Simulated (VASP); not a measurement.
# W (Im-3m) in VASP: further runs

The runs below take W through single point, with r2SCAN.

Everything below comes from runs of VASP 6.6.1. Logs are shortened: lines on timing, memory, paths and dates and some standing lists are left out, and cuts for length are marked.

## (1) The cell of the first run

It takes space group Im-3m (No. 229, cubic). The conventional cell has a = 3.170 Å, b = 3.170 Å, c = 3.170 Å, α = 90.00°, β = 90.00°, γ = 90.00°. Within 3.6 Å of W (site symmetry m-3m) lie 14 W at 2.74 to 3.17 Å.

## (2) Single point, r2SCAN

File POSCAR:

```
W
1.0
   -1.5848038465      1.5848038465      1.5848038465
    1.5848038465     -1.5848038465      1.5848038465
    1.5848038465      1.5848038465     -1.5848038465
W
1
Direct
    0.0000000000      0.0000000000      0.0000000000
```

File INCAR.step1:

```
ALGO = Normal ; EDIFF = 1E-4
ENCUT = 520 ; GGA = PE
ISMEAR = -1 ; LASPH = T
LCHARG = F ; LREAL = F
LWAVE = T ; NBANDS = 13
NELM = 60 ; PREC = Accurate
SIGMA = 0.1
```

File INCAR.step2:

```
ALGO = Normal ; EDIFF = 1E-6
ENCUT = 520 ; ISIF = 2
ISMEAR = -1 ; ISTART = 1
LASPH = T ; LCHARG = F
LMIXTAU = T ; LREAL = F
LWAVE = F ; METAGGA = R2SCAN
NBANDS = 13 ; NELM = 60
PREC = Accurate ; SIGMA = 0.1
```

File KPOINTS:

```
k-points
0
Gamma
  23 23 23
```

Potentials or basis: VASP PAW PBE potentials, release 64 (W_sv).

Launch:

```console
$ cat potpaw_PBE.64/W_sv/POTCAR > POTCAR
$ cp INCAR.step1 INCAR
$ mpirun -np 1 vasp_std > vasp.out
$ cp INCAR.step2 INCAR
$ mpirun -np 1 vasp_std > vasp.out
```

OUTCAR:

```text
EDIFF = 1E-6
   ENCUT = 520
   ISIF = 2
   ISMEAR = -1
   ISTART = 1
   LASPH = T
   LREAL = F
   METAGGA = R2SCAN
   NELM = 60
   PREC = Accurate

 ion  position               nearest neighbor table
   1  0.000  0.000  0.000-

  LATTYP: Found a body centered cubic cell.
 ALAT       =     3.1696076930

  Lattice vectors:

 A1 = (  -1.5848038465,   1.5848038465,   1.5848038465)
 A2 = (   1.5848038465,  -1.5848038465,   1.5848038465)
 A3 = (   1.5848038465,   1.5848038465,  -1.5848038465)

Analysis of symmetry for initial positions (statically):
=====================================================================
 Subroutine PRICEL returns:
 Original cell was already a primitive cell.

 Routine SETGRP: Setting up the symmetry group for a
 body centered cubic supercell.

 Subroutine GETGRP returns: Found 48 space group operations
 (whereof 48 operations were pure point group operations)
 out of a pool of 48 trial point group operations.

The static configuration has the point symmetry O_h .

Analysis of symmetry for dynamics (positions and initial velocities):
=====================================================================
 Subroutine PRICEL returns:
 Original cell was already a primitive cell.

 Routine SETGRP: Setting up the symmetry group for a
 body centered cubic supercell.

 Subroutine GETGRP returns: Found 48 space group operations
 (whereof 48 operations were pure point group operations)
 out of a pool of 48 trial point group operations.

The dynamic configuration has the point symmetry O_h .

 Subroutine INISYM returns: Found 48 space group operations
 (whereof 48 operations are pure point group operations),
 and found     1 'primitive' translations

----------------------------------------------------------------------------------------

                                     Primitive cell

  volume of cell :      15.9216

  direct lattice vectors                    reciprocal lattice vectors
    -1.584803847  1.584803847  1.584803847     0.000000000  0.315496458  0.315496458
     1.584803847 -1.584803847  1.584803847     0.315496458  0.000000000  0.315496458
     1.584803847  1.584803847 -1.584803847     0.315496458  0.315496458  0.000000000

  length of vectors
     2.744960782  2.744960782  2.744960782     0.446179370  0.446179370  0.446179370

  position of ions in fractional coordinates (direct lattice)
     0.000000000  0.000000000  0.000000000

  ion indices of the primitive-cell ions
   primitive index   ion index
                 1           1

----------------------------------------------------------------------------------------

 KPOINTS: k-points

Automatic generation of k-mesh.
 Grid dimensions read from file:
 generate k-points for:   23   23   23

 Generating k-lattice:

  Cartesian coordinates                     Fractional coordinates (reciprocal lattice)
     0.000000000  0.013717237  0.013717237     0.043478261  0.000000000  0.000000000
     0.013717237  0.000000000  0.013717237     0.000000000  0.043478261  0.000000000
     0.013717237  0.013717237  0.000000000     0.000000000  0.000000000  0.043478261

  Length of vectors
     0.019399103  0.019399103  0.019399103

  Shift w.r.t. Gamma in fractional coordinates (k-lattice)
     0.000000000  0.000000000  0.000000000

 Subroutine IBZKPT returns following result:
 ===========================================

 Found    364 irreducible k-points:

 Following reciprocal coordinates:
            Coordinates               Weight
  0.000000  0.000000  0.000000      1.000000
  0.043478  0.000000  0.000000     12.000000
  0.086957  0.000000  0.000000     12.000000
  0.130435  0.000000  0.000000     12.000000
  0.173913  0.000000  0.000000     12.000000
  0.217391  0.000000  0.000000     12.000000
[... 16 lines left out ...]
  0.478261  0.043478 -0.000000     24.000000
  0.086957  0.086957  0.000000     24.000000
 [... further k-points ...]
   k-points           NKPTS =    364   k-points in BZ     NKDIM =    364   number of bands    NBANDS=     13
   number of dos      NEDOS =    301   number of ions     NIONS =      1
   total plane-waves  NPLWV =   8000
   dimension x,y,z NGX =    20 NGY =   20 NGZ =   20
   dimension x,y,z NGXF=    40 NGYF=   40 NGZF=   40
   ions per type =               1
   NGX,Y,Z   is equivalent  to a cutoff of  12.11, 12.11, 12.11 a.u.
   NGXF,Y,Z  is equivalent  to a cutoff of  24.23, 24.23, 24.23 a.u.
 SYSTEM =  unknown system
   PREC   = accura    normal or accurate (medium, high low for compatibility)
   ISTART =      1    job   : 0-new  1-cont  2-samecut
   ICHARG =      0    charge: 1-file 2-atom 10-const
   ISPIN  =      1    spin polarized calculation?
   LNONCOLLINEAR =      F non collinear calculations
   LSORBIT =      F    spin-orbit coupling
   LASPH  =      T    aspherical Exc in radial PAW
   ENCUT  =  520.0 eV  38.22 Ry    6.18 a.u.   5.10  5.10  5.10*2*pi/ulx,y,z
   NELM   =     60;   NELMIN=  2; NELMDL=  0     # of ELM steps
   EDIFF  = 0.1E-05   stopping-criterion for ELM
   LREAL  =      F    real-space projection
   EDIFFG = 0.1E-04   stopping-criterion for IOM
   NSW    =      0    number of steps for IOM
   IBRION =     -1    ionic relax: 0-MD 1-quasi-New 2-CG
   NFREE  =      0    steps in history (QN), initial steepest desc. (CG)
   ISIF   =      2    stress and relaxation
   ISYM   =      2    0-nonsym 1-usesym 2-fastsym
   POTIM  = 0.5000    time-step for ionic-motion
   TEBEG  =    0.0;   TEEND  =   0.0 temperature during run
   PSTRESS=    0.0 pullay stress
   NELECT =      14.0000    total number of electrons
   NUPDOWN=      -1.0000    fix difference up-down
   EMIN   =  10.00;   EMAX   =-10.00  energy-range for DOS
   EFERMI =   0.00;   METHOD = LEGACY
   ISMEAR =    -1;   SIGMA  =   0.10  broadening in eV -4-tet -1-fermi 0-gaus
   EFERMI_NEDOS =   21; number of points for ismear=-14 and -15
   IALGO  =     38    algorithm
   IMIX   =      4    mixing-type and parameters
     AMIX     =   0.40;   BMIX     =  1.00
     AMIX_MAG =   1.60;   BMIX_MAG =  1.00
  volume/ion in A,a.u.               =      15.92       107.44
  Fermi-wavevector in a.u.,A,eV,Ry     =   1.568395  2.963836 33.468448  2.459862
  Thomas-Fermi vector in A             =   2.670432
   LORBIT       =      0    0 simple, 1 ext, 2 COOP (PROOUT), +10 PAW based schemes
   METAGGA = R2SCAN    functional components
   LHFCALC =     F    Hartree Fock is set to
   AEXX    =    0.0000 exact exchange contribution
   IVDW    =     0    specifies the selected vdW correction
   LEPSILON=     F    determine dielectric tensor
   LRPA    =     F    only Hartree local field effects (RPA)
 non-spin polarized calculation
  energy-cutoff  :      520.00
  volume of cell :       15.92
 maximum number of plane-waves:       444
   NGX = 11   NGY = 11   NGZ = 11

 number of electron      14.0000003 magnetization

 Free energy of the ion-electron system (eV)
  ---------------------------------------------------
  ext. energy  EPLUGINS =         0.00000000
  ---------------------------------------------------
  free energy    TOTEN  =       -51.36045944 eV

  energy without entropy =      -51.34826921  energy(sigma->0) =      -51.35436433

 E-fermi :  11.2125     XC(G=0): -14.9310

 val. band max:       11.1741818906   @ k =  -0.1739   0.1739   0.1304
 cond. band min:      11.2257701570   @ k =  -0.2609   0.3478   0.1739
 fundamental gap:      0.0515882663
 Fermi energy:        11.2125418392

 k-point     1 :       0.0000    0.0000    0.0000
  band No.  band energies     occupation
      1     -64.8936      2.00000
      2     -27.7602      2.00000
      3     -27.7602      2.00000
      4     -27.7602      2.00000
      5       1.1220      2.00000
      6       9.9513      1.99999
      7       9.9513      1.99999
      8       9.9513      1.99999
      9      13.7793      0.00000
     10      13.7793      0.00000
     11      26.4754      0.00000
     12      26.4754      0.00000
     13      26.4754      0.00000

 k-point     2 :       0.0435    0.0000    0.0000
  band No.  band energies     occupation
      1     -64.8909      2.00000
      2     -27.7875      2.00000
      3     -27.7686      2.00000
      4     -27.7603      2.00000
      5       1.2178      2.00000
      6       9.8920      2.00000
      7       9.9382      1.99999
      8      10.0429      1.99998
      9      13.6801      0.00000
     10      13.7787      0.00000
     11      26.5580      0.00000
     12      26.6385      0.00000
     13      26.7102      0.00000

 k-point     3 :       0.0870    0.0000    0.0000
  band No.  band energies     occupation
      1     -64.8830      2.00000
      2     -27.8666      2.00000
      3     -27.7932      2.00000
      4     -27.7607      2.00000
      5       1.4985      2.00000
      6       9.7228      2.00000
      7       9.8881      2.00000
      8      10.3159      1.99974
      9      13.4359      0.00000
     10      13.7801      0.00000
     11      26.7817      0.00000
     12      27.1181      0.00000
     13      27.3469      0.00000
[... 305 lines left out ...]
 k-point    23 :       0.4783    0.0435   -0.0000
  band No.  band energies     occupation
      1     -64.7444      2.00000
      2     -29.1054      2.00000
      3     -28.2049      2.00000
      4     -27.7785      2.00000
      5       4.7631      2.00000
      6       7.5161      2.00000
      7      11.5631      0.05834
      8      13.5787      0.00000
      9      14.7551      0.00000
     10      17.6313      0.00000
     11      22.7100      0.00000
     12      23.4427      0.00000
     13      28.7527      0.00000

 k-point    24 :       0.0870    0.0870    0.0000
  band No.  band energies     occupation
      1     -64.8631      2.00000
      2     -28.0603      2.00000
      3     -27.8294      2.00000
      4     -27.7862      2.00000
      5       2.2038      2.00000
      6       9.4265      2.00000
      7       9.5574      2.00000
      8      11.0901      1.54585
      9      12.9643      0.00000
     10      13.8962      0.00000
     11      27.3165      0.00000
     12      28.1991      0.00000
     13      28.5409      0.00000

 [... further k-points ...]

------------------------ aborting loop because EDIFF is reached ----------------------------------------

  FORCE on cell =-STRESS in cart. coord.  units (eV):
  Direction    XX          YY          ZZ          XY          YZ          ZX
  --------------------------------------------------------------------------------------
  -------------------------------------------------------------------------------------
  Total        0.0911821      0.0911821      0.0911821     -0.0000000     -0.0000000      0.0000000
  in kB        9.1755823      9.1755823      9.1755823     -0.0000000     -0.0000000      0.0000000
  external PRESSURE =       9.1755823 kB  Pullay stress =       0.0000000 kB

 VOLUME and BASIS-vectors are now :
 -----------------------------------------------------------------------------
  energy-cutoff  :      520.00
  volume of cell :       15.92
      direct lattice vectors                 reciprocal lattice vectors
    -1.584803847  1.584803847  1.584803847     0.000000000  0.315496458  0.315496458
     1.584803847 -1.584803847  1.584803847     0.315496458  0.000000000  0.315496458
     1.584803847  1.584803847 -1.584803847     0.315496458  0.315496458  0.000000000

 POSITION                                       TOTAL-FORCE (eV/Angst)
 -----------------------------------------------------------------------------------
      0.00000      0.00000      0.00000         0.000000      0.000000     -0.000000
 -----------------------------------------------------------------------------------
    total drift:                                0.000000     -0.000000     -0.000000

  FREE ENERGIE OF THE ION-ELECTRON SYSTEM (eV)
  ---------------------------------------------------
  free  energy   TOTEN  =       -51.3604594386 eV

  energy  without entropy=      -51.3482692144  energy(sigma->0) =      -51.35436433
```

It took 2.9 min on 1 thread of Intel Xeon 8481C, shared host; peak memory 0.19 GiB.

What came out:

```yaml
Free_energy: -51.3605 eV
Pressure: 0.9 GPa
Band_gap_on_the_k_mesh: zero (bands 7 and 8 overlap by 6.33 eV)
```

Levels at points of the mesh, in eV from the Fermi level:
| k point | band 3 | band 4 | band 5 | band 6 | band 7 | band 8 | band 9 | band 10 | band 11 | band 12 |
| --- | --- | --- | --- | --- | --- | --- | --- | --- | --- | --- |
| (0.00, 0.00, 0.00) | -38.97 | -38.97 | -10.09 | -1.26 | -1.26 | -1.26 | 2.57 | 2.57 | 15.26 | 15.26 |

Caveat: the PAW data sets were made with another functional, which shifts forces and pressure a little; spin-orbit coupling is left out, which moves the levels of the heavy elements.

## (3) Single point, r2SCAN (16.56 Å³/atom)

This run uses another cell than the first one, of 16.56 Å³/atom.

File POSCAR:

```
W
1.0
   -1.6056589203      1.6056589203      1.6056589203
    1.6056589203     -1.6056589203      1.6056589203
    1.6056589203      1.6056589203     -1.6056589203
W
1
Direct
    0.0000000000      0.0000000000      0.0000000000
```

File INCAR.step1:

```
  PREC = Accurate
  ENCUT = 520
  ISMEAR = -1
  SIGMA = 0.1
  LREAL = False
  LASPH = True
  NELM = 80
  NBANDS = 13
  GGA = PE
  ALGO = Normal
  EDIFF = 1E-4
  LWAVE = True
  LCHARG = False
```

File INCAR.step2:

```
  PREC = Accurate
  ENCUT = 520
  EDIFF = 1E-7
  ISMEAR = -1
  SIGMA = 0.1
  LREAL = False
  LASPH = True
  NELM = 80
  ALGO = Normal
  ISIF = 2
  LWAVE = False
  LCHARG = False
  METAGGA = R2SCAN
  LMIXTAU = True
  NBANDS = 13
  ISTART = 1
```

File KPOINTS:

```
regular mesh
0
Gamma
  23 23 23
```

Potentials or basis: VASP PAW PBE potentials, release 64 (W_sv).

Launch:

```console
$ cat potpaw_PBE.64/W_sv/POTCAR > POTCAR
$ cp INCAR.step1 INCAR
$ mpirun -np 1 vasp_std > vasp.out
$ cp INCAR.step2 INCAR
$ mpirun -np 1 vasp_std > vasp.out
```

It took 3.1 min on 1 thread of Intel Xeon 8481C, shared host; peak memory 0.21 GiB.

It converged, with:

| Quantity | Value |
| --- | --- |
| Free energy | -51.3404 eV |
| Pressure | -10.8 GPa |
| Band gap on the k mesh | zero (bands 7 and 8 overlap by 6.00 eV) |

Levels at points of the mesh, in eV from the Fermi level:
| k point | band 5 | band 6 | band 7 | band 8 | band 9 | band 10 |
| --- | --- | --- | --- | --- | --- | --- |
| (0.00, 0.00, 0.00) | -9.86 | -1.19 | -1.19 | -1.19 | 2.48 | 2.48 |

Caveat: the cell stands under tension; the PAW data sets were made with another functional, which shifts forces and pressure a little; spin-orbit coupling is left out, which moves the levels of the heavy elements.

## (4) Single point, r2SCAN (17.20 Å³/atom)

This run uses another cell than the first one, of 17.20 Å³/atom.

File POSCAR:

```
W
1.0
   -1.6259858746      1.6259858746      1.6259858746
    1.6259858746     -1.6259858746      1.6259858746
    1.6259858746      1.6259858746     -1.6259858746
W
1
Direct
    0.0000000000      0.0000000000      0.0000000000
```

Changes to INCAR.step1 since step 3:

```diff
@@ -6,3 +6,3 @@
   LASPH = True
-  NELM = 80
+  NELM = 100
   NBANDS = 13
```

File INCAR.step2:

```
  PREC = Accurate
  ENCUT = 520
  EDIFF = 1E-6
  ISMEAR = -1
  SIGMA = 0.1
  LREAL = False
  LASPH = True
  NELM = 100
  ALGO = Normal
  ISIF = 2
  LWAVE = False
  LCHARG = True
  METAGGA = R2SCAN
  LMIXTAU = True
  LELF = True
  LVHAR = True
  NBANDS = 13
  ISTART = 1
```

KPOINTS is that of step 3.

Launch:

```console
$ cat potpaw_PBE.64/W_sv/POTCAR > POTCAR
$ cp INCAR.step1 INCAR
$ mpirun -np 1 vasp_std > vasp.out
$ cp INCAR.step2 INCAR
$ mpirun -np 1 vasp_std > vasp.out
```

Wall time 2.9 min (1 thread of Intel Xeon 8481C, shared host); peak memory 0.21 GiB.

It converged, with:

| Quantity | Value |
| --- | --- |
| Free energy | -51.2783 eV |
| Pressure | -20.3 GPa |
| Band gap on the k mesh | zero (bands 7 and 8 overlap by 5.70 eV) |

Levels at points of the mesh, in eV from the Fermi level:
```tsv
k point	band 3	band 4	band 5	band 6	band 7	band 8	band 9	band 10	band 11	band 12
(0.00, 0.00, 0.00)	-39.18	-39.18	-9.64	-1.13	-1.13	-1.13	2.40	2.40	15.10	15.10
```

Caveat: the cell stands under tension; the PAW data sets were made with another functional, which shifts forces and pressure a little; spin-orbit coupling is left out, which moves the levels of the heavy elements.

## (5) Single point, r2SCAN (17.83 Å³/atom)

This run uses another cell than the first one, of 17.83 Å³/atom.

File POSCAR:

```
W
1.0
   -1.6458169251      1.6458169251      1.6458169251
    1.6458169251     -1.6458169251      1.6458169251
    1.6458169251      1.6458169251     -1.6458169251
W
1
Direct
    0.0000000000      0.0000000000      0.0000000000
```

Changes to INCAR.step1 since step 4:

```diff
@@ -6,3 +6,3 @@
   LASPH = True
-  NELM = 100
+  NELM = 60
   NBANDS = 13
```

File INCAR.step2:

```
  PREC = Accurate
  ENCUT = 520
  EDIFF = 1E-6
  ISMEAR = -1
  SIGMA = 0.1
  LREAL = False
  LASPH = True
  NELM = 60
  ALGO = Normal
  ISIF = 2
  LWAVE = False
  LCHARG = False
  METAGGA = R2SCAN
  LMIXTAU = True
  NBANDS = 13
  ISTART = 1
```

KPOINTS is that of step 4.

Launch:

```console
$ cat potpaw_PBE.64/W_sv/POTCAR > POTCAR
$ cp INCAR.step1 INCAR
$ mpirun -np 1 vasp_std > vasp.out
$ cp INCAR.step2 INCAR
$ mpirun -np 1 vasp_std > vasp.out
```

It took 2.9 min on 1 thread of Intel Xeon 8481C, shared host; peak memory 0.21 GiB.

It converged, with:

```yaml
Free_energy: -51.1820 eV
Pressure: -28.1 GPa
Band_gap_on_the_k_mesh: zero (bands 7 and 8 overlap by 5.41 eV)
```

Levels at points of the mesh, in eV from the Fermi level:
```csv
k point,band 5,band 6,band 7,band 8,band 9,band 10
"(0.00, 0.00, 0.00)",-9.42,-1.08,-1.08,-1.08,2.32,2.32
```

Caveat: the cell stands under tension; the PAW data sets were made with another functional, which shifts forces and pressure a little; spin-orbit coupling is left out, which moves the levels of the heavy elements.

## (6) Overview

```tsv
cell	gap on the mesh (eV)	pressure (GPa)
a = 2.745 Å, angles 109.5°, 1 atom	none	0.9
a = 2.781 Å, angles 109.5°, 1 atom	none	-10.8
a = 2.816 Å, angles 109.5°, 1 atom	none	-20.3
a = 2.851 Å, angles 109.5°, 1 atom	none	-28.1
```

Alike in all rows: task single point; level r2SCAN; potentials or basis VASP PAW PBE potentials, release 64 (W_sv); no spin polarisation; k mesh 23 × 23 × 23; cutoff (eV) 520; smearing fermi-dirac 0.1 eV.

Caveats: the PAW data sets were made with another functional, which shifts forces and pressure a little; spin-orbit coupling is left out, which moves the levels of the heavy elements; the cell stands under tension (at least some runs).

Total energies depend on the potentials used, so only differences within one code and one set of settings carry meaning.

The gap in the log of VASP goes by the Fermi energy; the results here count the filled bands.